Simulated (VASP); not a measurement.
Set up this calculation in VASP 6.6.1, as the native input.

```
Task                               : single point
Functional                         : HF
Potentials or basis                : VASP PAW PBE potentials, release 64 (Pb_d, S)
Cutoff                             : 520 eV
k mesh                             : 4 × 4 × 4
Occupations                        : fermi-dirac, width 0.05 eV
Spin                               : no spin polarisation
Dipole correction                  : no
Grid for exact exchange (PRECFOCK) : Normal
Further INCAR settings             : ALGO = Normal; EDIFF = 1e-06; NBANDS = 17
Share of exact exchange            : 1
```

Crystal: PbS.

```xyz
2
Lattice="4.0897 0.0000 0.0000 -2.0448 3.5418 0.0000 0.0000 0.0000 3.7882" Properties=species:S:1:pos:R:3 pbc="T T T"
Pb    0.0000    0.0000    0.0000
S     2.0448    1.1806    1.8941
```

One way to write it, as run:

POSCAR

```
PbS
1.0
    4.0896976867      0.0000000000      0.0000000000
   -2.0448488433      3.5417820905      0.0000000000
    0.0000000000      0.0000000000      3.7881670000
Pb S
1 1
Direct
    0.0000000000      0.0000000000      0.0000000000
    0.6666666667      0.3333333333      0.5000000000
```

INCAR.step1

```
  PREC = Accurate
  ENCUT = 520
  EDIFF = 1E-5
  ISMEAR = -1
  SIGMA = 0.05
  LREAL = F
  LASPH = T
  NELM = 100
  ALGO = Normal
  ISIF = 2
  LWAVE = T
  NBANDS = 17
  GGA = PE
```

INCAR.step2

```
  PREC = Accurate
  ENCUT = 520
  EDIFF = 1E-6
  ISMEAR = -1
  SIGMA = 0.05
  LREAL = F
  LASPH = T
  NELM = 100
  ALGO = Normal
  ISIF = 2
  LWAVE = F
  LCHARG = T
  GGA = PE
  LHFCALC = T
  AEXX = 1.0
  ALDAC = 0.0
  AGGAC = 0.0
  PRECFOCK = Normal
  LELF = T
  LVHAR = T
  NBANDS = 17
  ISTART = 1
```

KPOINTS

```
Automatic mesh
0
Gamma
  4 4 4
```

Potentials or basis: VASP PAW PBE potentials, release 64 (Pb_d, S).

The run is started by

```bash
$ cat potpaw_PBE.64/Pb_d/POTCAR potpaw_PBE.64/S/POTCAR > POTCAR
$ cp INCAR.step1 INCAR
$ mpirun -np 1 vasp_std > vasp.out
$ cp INCAR.step2 INCAR
$ mpirun -np 1 vasp_std > vasp.out
```

It gave:

The pressure is 4.1 GPa. The band gap on the k mesh is 5.06 eV (least direct gap 6.17 eV).

Caveat: the k points lie up to 0.44 Å⁻¹ apart; the PAW data sets were made with another functional, which shifts forces and pressure a little; spin-orbit coupling is left out, which moves the levels of the heavy elements.

It took 17 min on 1 thread of AMD EPYC 7R13 Processor (Zen 3), with other jobs on the host, peak memory 0.16 GiB.
